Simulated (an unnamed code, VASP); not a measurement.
## Nb in VASP and in the unnamed code

```
CELL_PARAMETERS angstrom
2.66560 0.00000 0.00000
0.00000 2.66560 0.00000
0.00000 0.00000 2.66560
ATOMIC_POSITIONS crystal
Nb 0.00000 0.00000 0.00000
```

Alike in both runs: task single point; functional LDA; k mesh 12 × 12 × 12; occupations fermi-dirac, width 0.1 eV; non-collinear spin, spin-orbit coupling.

|  | VASP | unnamed code |
| --- | --- | --- |
| version | VASP 6.6.1 | unnamed code |
| potentials or method | VASP PAW LDA potentials, release 64 (Nb_sv), cutoff 520 eV | plane waves (420 eV) with PAW, fully relativistic with spin-orbit coupling |
| valence electrons in the cell | 13 | 13 |

```tsv
	VASP	unnamed code	unnamed code less VASP
net moment per atom (μB)	0.00	0.00	0.000
```

LDA's correlation is that of Perdew and Zunger in VASP and of Perdew and Wang (1992) in the unnamed code.

Cost of the runs:

- unnamed code: 2.3 s of wall time on 2 threads of an Arm Neoverse V1.

Each run was timed once on a host shared with other jobs, which can slow it. A time includes anything else that the run computed. The unnamed code was a development build. These times show the scale of the cost.
